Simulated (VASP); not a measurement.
Set up this calculation in VASP 6.6.1, as the native input.

```yaml
Task: single point
Functional: PBE
Potentials_or_basis: VASP PAW PBE potentials, release 64 (K_sv, Pd)
Cutoff: 500 eV
k_mesh: 1 × 1 × 1
Occupations: fermi-dirac, width 0.006 eV
Spin: no spin polarisation
Dipole_correction: no
Further_INCAR_settings: ALGO = Normal; EDIFF = 1e-06; NBANDS = 26
```

The structure of K3Pd lies in POSCAR:

```
K3Pd
1.0
    5.4450130000      0.0000000000      0.0000000000
    0.0000000000      5.4450130000      0.0000000000
    0.0000000000      0.0000000000      5.4450130000
K Pd
3 1
Direct
    0.5000000000      0.5000000000      0.0000000000
    0.5000000000      0.0000000000      0.5000000000
    0.0000000000      0.5000000000      0.5000000000
    0.0000000000      0.0000000000      0.0000000000
```

One way to write it, as run:

INCAR

```
ALGO = Normal
EDIFF = 1E-6
ENCUT = 500
GGA = PE
GGA_COMPAT = F
ISIF = 2
ISMEAR = -1
LASPH = T
LCHARG = F
LREAL = F
LWAVE = F
NBANDS = 26
NELM = 120
PREC = Accurate
SIGMA = 0.006
```

KPOINTS

```
k-points
0
Gamma
  1 1 1
```

Potentials or basis: VASP PAW PBE potentials, release 64 (K_sv, Pd).

Command:

```console
$ cat potpaw_PBE.64/K_sv/POTCAR potpaw_PBE.64/Pd/POTCAR > POTCAR
$ mpirun -np 1 vasp_gam > vasp.out
```

Results of the run:

```json
{
 "Pressure": "-3.7 GPa",
 "Band gap on the k mesh": "zero (an odd number of electrons rules out a gap without spin polarisation)"
}
```

Caveat: the k points lie up to 1.15 Å⁻¹ apart, too coarse for converged energies and pressures of a metal.

It took 12 s on 1 thread of Intel(R) Xeon(R) Processor (Emerald Rapids) (shared host), peak memory 0.22 GiB.
